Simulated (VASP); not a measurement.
B23N24 (a cell with a defect): single point with PBE

B23N24 (a cell with a defect):

```
B N
1.0
     3.74736   -2.16354   -6.63570
     3.74736   -2.16354    6.63570
    -7.49472   -4.32708    0.00000
B N
23 24
Cartesian
  -3.7371 -5.0551 1.6605
  -1.2342 -5.0741 1.6606
  -1.2450 -5.0495 -4.9756
  -2.4819 -2.8951 1.6604
  1.2666 -5.0740 1.6599
  3.7697 -5.0550 1.6601
  0.0163 -2.9024 1.6601
  2.5144 -2.8952 1.6605
  2.5285 -2.8888 -4.9760
  1.2515 -0.7256 1.6599
  5.0251 -2.8862 1.6605
  -2.5124 -5.7633 -1.6662
  -2.5124 -5.7633 4.9869
  -3.7610 -3.6016 -1.6668
  -0.0137 -5.7652 -1.6481
  2.4850 -5.7648 -1.6557
  -1.2623 -3.6013 -1.6590
  1.2367 -3.6008 -1.6573
  1.2368 -3.6007 4.9781
  -0.0123 -1.4362 -1.6559
  3.7350 -3.5998 -1.6591
  6.2334 -3.5992 -1.6481
  2.4860 -1.4357 -1.6668
  -3.7608 -5.0425 -1.6586
  -0.0135 -7.2060 -1.6561
  -1.2624 -5.0426 4.9788
  -1.2625 -5.0426 -1.6582
  1.2364 -5.0430 -1.6541
  -2.5110 -2.8794 -1.6607
  -0.0126 -2.8795 -1.6574
  3.7348 -5.0430 -1.6576
  2.4856 -2.8793 4.9814
  2.4856 -2.8793 -1.6606
  4.9832 -2.8790 -1.6581
  1.2359 -0.7154 -1.6570
  -2.4331 -5.8080 -4.9755
  -2.4934 -5.7732 1.6608
  0.0162 -5.7244 1.6599
  -3.7313 -3.6134 1.6604
  -1.2351 -3.6181 1.6605
  2.5260 -5.7731 1.6597
  1.2680 -3.6173 -4.9755
  1.2676 -3.6180 1.6603
  3.7638 -3.6136 1.6606
  0.0162 -1.4662 1.6596
  2.5120 -1.4539 1.6603
  6.2131 -3.6442 1.6596
```

```
Program                : VASP 6.6.1
Task                   : single point
Functional             : PBE
Potentials or basis    : VASP PAW PBE potentials, release 64 (B, N)
Cutoff                 : 520 eV
k mesh                 : 2 × 2 × 2
Occupations            : gaussian, width 0.05 eV
Spin                   : collinear spin
Dipole correction      : no
Further INCAR settings : LREAL = Auto; ALGO = Normal; EDIFF = 1e-06; NBANDS = 128
```

```yaml
Pressure: 5.4 GPa
Largest_force: 0.014 eV/Å
Band_gap_on_the_k_mesh: zero (filled and empty bands overlap)
Net_moment: 3.00 μB per cell
Site_moments: B -0.01, +0.01, -0.00 (each value once); N +0.01, +0.00, +0.56, +0.07, +0.06 (each value once) μB
Valence_electrons_inside_the_program's_atomic_spheres: B 2.19, 2.21, 2.20, 2.18 (each value once); N 4.03, 3.82, 4.01 (each value once)
```

Forces on the atoms (eV/Å):
```
B   -0.002  0.004  0.001
B    0.000 -0.008 -0.002
B   -0.009 -0.004  0.000
B    0.003  0.003  0.000
B    0.011 -0.008  0.001
B   -0.005 -0.001  0.000
B   -0.004  0.006  0.001
B    0.000  0.000 -0.001
B    0.005  0.004  0.001
B   -0.005  0.012  0.001
B    0.006  0.002 -0.001
B    0.001  0.000  0.000
B    0.000  0.000  0.000
B    0.003  0.001  0.002
B    0.003  0.001  0.000
B   -0.001  0.003  0.003
B    0.000  0.003 -0.005
B    0.000  0.000 -0.001
B   -0.001  0.000  0.001
B    0.000 -0.003  0.003
B    0.000 -0.003 -0.004
B   -0.003 -0.001  0.000
B   -0.003 -0.002  0.001
N   -0.002  0.001  0.000
N   -0.001  0.000 -0.002
N   -0.001 -0.002 -0.001
N   -0.001 -0.002  0.001
N   -0.001 -0.001  0.000
N    0.000  0.000  0.000
N    0.000  0.000  0.000
N    0.000  0.000  0.001
N    0.000  0.001  0.000
N    0.000  0.001  0.000
N    0.002  0.001  0.001
N    0.001  0.002 -0.001
N   -0.003 -0.003 -0.001
N   -0.005  0.001  0.000
N   -0.003  0.002  0.001
N    0.004 -0.003  0.000
N   -0.001  0.005 -0.001
N    0.004  0.007  0.001
N   -0.002 -0.008 -0.001
N    0.002 -0.001 -0.001
N    0.001  0.003 -0.001
N    0.000 -0.005  0.001
N    0.001 -0.006  0.000
N    0.005 -0.002  0.001
```

Stress tensor (GPa, compression positive):
```
6.79 0.03 0.00
0.03 6.81 0.00
0.00 0.00 2.71
```

Levels at points of the mesh, in eV from the Fermi level:
Spin up:
```
           k point  band 94  band 95  band 96  band 97  band 98  band 99
(0.00, 0.00, 0.00)    -0.29    -0.25    -0.20     4.12     4.53     4.59
(0.50, 0.00, 0.00)    -0.46    -0.44    -0.43     4.38     4.60     5.02
(0.00, 0.50, 0.50)    -0.46    -0.44    -0.43     4.38     4.60     5.02
(0.00, 0.50, 0.00)    -0.46    -0.44    -0.43     4.38     4.60     5.02
(0.50, 0.00, 0.50)    -0.46    -0.44    -0.43     4.38     4.60     5.02
(0.50, 0.50, 0.00)    -0.29    -0.17    -0.16     4.17     4.18     4.47
(0.00, 0.00, 0.50)    -0.44    -0.43    -0.33     4.26     4.55     5.30
(0.50, 0.50, 0.50)    -0.54    -0.46    -0.43     4.54     4.63     4.69
```
Spin down:
| k point | band 89 | band 90 | band 91 | band 92 | band 93 | band 94 | band 95 | band 96 | band 97 | band 98 |
| --- | --- | --- | --- | --- | --- | --- | --- | --- | --- | --- |
| (0.00, 0.00, 0.00) | -0.71 | -0.47 | -0.24 | -0.16 | 0.05 | 0.08 | 1.37 | 1.37 | 4.12 | 4.53 |
| (0.50, 0.00, 0.00) | -0.99 | -0.83 | -0.66 | -0.38 | -0.36 | 0.01 | 1.30 | 1.32 | 4.36 | 4.61 |
| (0.00, 0.50, 0.50) | -1.00 | -0.83 | -0.66 | -0.38 | -0.36 | 0.01 | 1.30 | 1.32 | 4.36 | 4.61 |
| (0.00, 0.50, 0.00) | -0.99 | -0.83 | -0.66 | -0.38 | -0.36 | 0.01 | 1.30 | 1.32 | 4.36 | 4.61 |
| (0.50, 0.00, 0.50) | -1.00 | -0.83 | -0.66 | -0.38 | -0.36 | 0.01 | 1.30 | 1.32 | 4.36 | 4.61 |
| (0.50, 0.50, 0.00) | -0.56 | -0.43 | -0.16 | -0.13 | 0.14 | 0.15 | 1.37 | 1.37 | 4.16 | 4.17 |
| (0.00, 0.00, 0.50) | -1.11 | -0.82 | -0.51 | -0.28 | -0.27 | 0.05 | 1.30 | 1.32 | 4.24 | 4.56 |
| (0.50, 0.50, 0.50) | -0.99 | -0.73 | -0.65 | -0.60 | -0.50 | 0.01 | 1.30 | 1.32 | 4.53 | 4.63 |

Run time: 7.3 min on 1 × NVIDIA H100 80GB with 1 thread of AMD EPYC 7R13 Processor (Zen 3), on a shared host, peak memory 1.8 GiB.

Caveat: the k points lie up to 0.48 Å⁻¹ apart.
